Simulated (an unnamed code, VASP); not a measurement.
## Two plane-wave programs on NbN

The input INCAR:

```
SYSTEM = NbN
ALGO = Normal
EDIFF = 1E-6
ENCUT = 600
GGA_COMPAT = .FALSE.
ISIF = 2
ISMEAR = 0
ISPIN = 2
LASPH = .TRUE.
LCHARG = .FALSE.
LDAU = .TRUE.
LDAUJ = 0 0
LDAUL = 2 -1
LDAUPRINT = 1
LDAUTYPE = 2
LDAUU = 3 0
LMAXMIX = 4
LORBIT = 11
LREAL = .FALSE.
LWAVE = .FALSE.
MAGMOM = 2 0
NBANDS = 20
NELM = 200
PREC = Accurate
SIGMA = 0.05
```

The input KPOINTS:

```
k-points
0
G
  7 7 7
  0 0 0
```

File POSCAR:

```
NbN
1.0
    0.0000000000      2.1945007300      2.1945007300
    2.1945007300      0.0000000000      2.1945007300
    2.1945007300      2.1945007300      0.0000000000
Nb N
1 1
Direct
    0.5000000000      0.5000000000      0.5000000000
    0.0000000000      0.0000000000      0.0000000000
```

Input for the unnamed code:

```yaml
crystal:
  lattice:
    - [0.0, 2.19450073, 2.19450073]
    - [2.19450073, 0.0, 2.19450073]
    - [2.19450073, 2.19450073, 0.0]
  atoms:
    - { symbol: Nb, position: [0.5, 0.5, 0.5], spin: 2.0 }
    - { symbol: "N", position: [0.0, 0.0, 0.0] }
basis:
  ecutwfc: 420
  ecutrho_ratio: 4
kpoints:
  mp_grid: { grid: [7, 7, 7] }
hamiltonian:
  xc: lda
  hubbard: { sites: [{ site: 0, l: d, u_eff: 3.0 }] }
scf:
  occupations: { method: gaussian, width: 0.05 }
output:
  forces: true
  stress: true
  eigenvalues: true
  populations: true
  hubbard: { sites: [{ site: 0, l: d }] }
  write_density: true
  write_potential: true
  elf: true
  volumetric_format: npy
magnetization:
  spin_polarized: true
```

Alike in both runs: task single point; functional LDA; k mesh 7 × 7 × 7; occupations gaussian, width 0.05 eV; collinear spin; Hubbard terms Nb d U = 3.0 eV.

```csv
,VASP,unnamed code
version,VASP 6.6.1,unnamed code
potentials or method,"VASP PAW LDA potentials, release 64 (Nb_sv, N)","scalar-relativistic, plane waves, PAW"
plane-wave cutoff (eV),600,420
valence electrons in the cell,18,18
```

|  | VASP | unnamed code | unnamed code less VASP |
| --- | --- | --- | --- |
| gap on the k mesh at the Fermi level (eV) | none | none | - |
| pressure (GPa) | -0.4 | -5.8 | -5.34 |
| net moment per atom (μB) | 0.06 | 0.04 | -0.015 |
| size of the moment on the site where the two differ most (μB) | 0.09 | 0.05 | -0.040 |

LDA's correlation is that of Perdew and Zunger in VASP and of Perdew and Wang (1992) in the unnamed code. Site moments also hang on the region over which each program counts them. The programs project onto different local orbitals, so the same U acts differently, and such runs can settle in different states. A gap of «none» marks a metal or a gap that the smearing closes. The unnamed code's warnings: filled band counts differ across k points, seeded moment not kept.

How long it took:

- unnamed code: 13 s of wall time on 2 threads of an Intel Xeon Platinum 8488C (Sapphire Rapids), started by `dft run input.yaml --threads 2 --pin off --max-ram 3072MiB --backend cpu --events-out ev --progress --plain --runs-dir out`.

Each time is that of a single run on a host shared with other jobs, which can slow it. A time includes anything else that the run computed. The unnamed code was a development build.
